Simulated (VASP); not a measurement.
Set up this calculation in VASP 6.6.1, as the native input.

```yaml
Task: single point
Functional: revPBE
Potentials_or_basis: VASP PAW PBE potentials, release 64 (Y_sv, N)
Cutoff: 600 eV
k_mesh: 3 × 3 × 3
Occupations: gaussian, width 0.1 eV
Spin: no spin polarisation
Dipole_correction: no
Further_INCAR_settings: ALGO = Normal; EDIFF = 1e-06; NBANDS = 15
```

The structure of YN lies in POSCAR:

```
YN
1.0
    0.0000000000      2.6479930000      2.6479930000
    2.6479930000      0.0000000000      2.6479930000
    2.6479930000      2.6479930000      0.0000000000
Y N
1 1
Direct
    0.1200000000      0.7280000000      0.7220000000
    0.8700000000      1.4780000000      1.4720000000
```

One way to write it, as run:

INCAR

```
SYSTEM = YN
  ALGO = Normal
  EDIFF = 1E-6
  ENCUT = 600
  GGA = RE
  GGA_COMPAT = .FALSE.
  ISIF = 2
  ISMEAR = 0
  LASPH = .TRUE.
  LCHARG = .FALSE.
  LREAL = .FALSE.
  LWAVE = .FALSE.
  NBANDS = 15
  NELM = 120
  PREC = Accurate
  SIGMA = 0.1
```

KPOINTS

```
k-points
0
G
  3 3 3
  0 0 0
```

Potentials or basis: VASP PAW PBE potentials, release 64 (Y_sv, N).

Run with:

```bash
$ cat potpaw_PBE.64/Y_sv/POTCAR potpaw_PBE.64/N/POTCAR > POTCAR
$ mpirun -np 1 vasp_std > vasp.out
```

It gave:

```json
{
  "Pressure": "1.2 GPa",
  "Band gap on the k mesh": "2.57 eV (least direct gap 3.12 eV)"
}
```

Caveat: the k points lie up to 0.68 Å⁻¹ apart; the PAW data sets were made with another functional, which shifts forces and pressure a little; an odd mesh through Γ misses points on the zone boundary, where band edges can lie.

Run time: 21 s on 1 thread of Intel Xeon 8259CL, on a shared host, peak memory 0.18 GiB.
